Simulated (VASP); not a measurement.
Wanted: the native input for a VASP 6.6.1 run.

```
Task                   : single point
Functional             : PBE
Potentials or basis    : VASP PAW PBE potentials, release 64 (B, P)
Cutoff                 : 520 eV
k mesh                 : 12 × 10 × 8
Occupations            : gaussian, width 0.1 eV
Spin                   : no spin polarisation
Dipole correction      : no
Further INCAR settings : ALGO = Normal; EDIFF = 1e-06; NBANDS = 20
```

The structure of B2P lies in POSCAR:

```
B2P
1.0
    3.1664087911     -0.0003939351     -0.0000194886
   -0.5296729803      4.0513058403      0.0000775830
   -0.5173716032     -1.3211168284      4.6163429175
B P
4 2
Direct
    0.8309559546      0.0064528787      0.7032280180
    0.0846607169      0.2446310421      0.4481368851
    0.4009256658      0.2232267269      0.7816736555
    0.4976954253      0.5998997651      0.0556871572
    0.0447131565      0.8896714511      0.0717361748
    0.6410490808      0.5361181362      0.4395381094
```

One way to write it, as run:

INCAR

```
PREC = Accurate
ENCUT = 520
EDIFF = 1E-6
ISMEAR = 0
SIGMA = 0.1
LREAL = F
LASPH = T
NELM = 60
ALGO = Normal
ISIF = 2
LWAVE = F
LCHARG = F
GGA = PE
NBANDS = 20
```

KPOINTS

```
regular mesh
0
Gamma
  12 10 8
```

Potentials or basis: VASP PAW PBE potentials, release 64 (B, P).

Launch:

```sh
$ cat potpaw_PBE.64/B/POTCAR potpaw_PBE.64/P/POTCAR > POTCAR
$ mpirun -np 1 vasp_std > vasp.out
```

Results of the run:

```yaml
Pressure: -0.2 GPa
Largest_force: 0.014 eV/Å
Band_gap_on_the_k_mesh: zero (bands 11 and 12 overlap by 0.17 eV)
```

Caveat: semilocal functionals underestimate gaps, and a narrow one can read as zero.

Run time: 3.8 min on 1 thread of Intel(R) Xeon(R) Platinum 8488C (Sapphire Rapids), with other jobs on the host, peak memory 0.51 GiB.
